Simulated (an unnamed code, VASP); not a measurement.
## Two plane-wave programs on SiC

```
CELL_PARAMETERS angstrom
0.00000 2.17841 2.17841
2.17841 0.00000 2.17841
2.17841 2.17841 0.00000
ATOMIC_POSITIONS crystal
Si 0.00000 0.00000 0.00000
C 0.75000 0.75000 0.75000
```

Alike in both runs: task single point; functional PBEsol; k mesh 14 × 14 × 14; occupations gaussian, width 0.05 eV; no spin polarisation.

```csv
,VASP,unnamed code
version,VASP 6.6.1,unnamed code
potentials or method,"VASP PAW PBE potentials, release 64 (Si, C)","scalar-relativistic, plane waves, PAW"
plane-wave cutoff (eV),600,420
valence electrons in the cell,8,8
```

```tsv
	VASP	unnamed code	unnamed code less VASP
gap on the k mesh at the Fermi level (eV)	1.23	1.24	+0.010
least direct gap on the mesh (eV)	4.44	4.45	+0.009
pressure (GPa)	0.2	0.0	-0.22
```

VASP's potentials were made for PBE, not for PBEsol. The functional is the same, so the differences come from potentials, cutoffs and numerics.

Time and hardware:

|  | VASP | unnamed code |
| --- | --- | --- |
| wall time | not given | 0.26 s |
| run on | 1 core | 8 threads |
| processor | Intel Xeon 8259CL | Intel Xeon 6975P-C (Granite Rapids) |
| launch command | `mpirun -np 1 vasp_std > vasp.out` | `dft run input.yaml --threads 8 --pin off --max-ram 15360MiB --backend cpu --events-out ev --progress --plain --runs-dir out` |

Each time is that of a single run on a shared host, so it is rough. A time includes anything else that the run computed. The unnamed code was a development build. These times show the scale of the cost.
